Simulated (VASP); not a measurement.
AcTe, 2 atoms in the cell. The structure is cubic, space group Fm-3m (No. 225). Conventional cell: a = 6.601 Å, b = 6.601 Å, c = 6.601 Å, α = 90.00°, β = 90.00°, γ = 90.00°. Within 4.3 Å of Ac (site symmetry m-3m) lie 6 Te at 3.30 Å. Te (site symmetry m-3m) has 6 Ac at 3.30 Å within 4.3 Å. 

```yaml
Program: VASP 6.6.1
Task: single point
Functional: PBEsol
Potentials_or_basis: VASP PAW PBE potentials, release 64 (Ac, Te)
Cutoff: 520 eV
k_mesh: 8 × 8 × 8
Occupations: gaussian, width 0.05 eV
Spin: no spin polarisation
Dipole_correction: no
Further_INCAR_settings: ALGO = Fast; EDIFF = 1e-07; NBANDS = 16
```

Potentials or basis: VASP PAW PBE potentials, release 64 (Ac, Te).

Run with:

```console
$ cat potpaw_PBE.64/Ac/POTCAR potpaw_PBE.64/Te/POTCAR > POTCAR
$ mpirun -np 1 vasp_std > vasp.out
```

Hardware: 1 thread of Intel(R) Xeon(R) 6975P-C (Granite Rapids), with other jobs on the host.

Question: Estimate the wall time of this run.

Answer: It took 48 s on 1 thread of Intel(R) Xeon(R) 6975P-C (Granite Rapids), on a shared host, peak memory 0.24 GiB. Counts: scf iterations 30, k points 29.
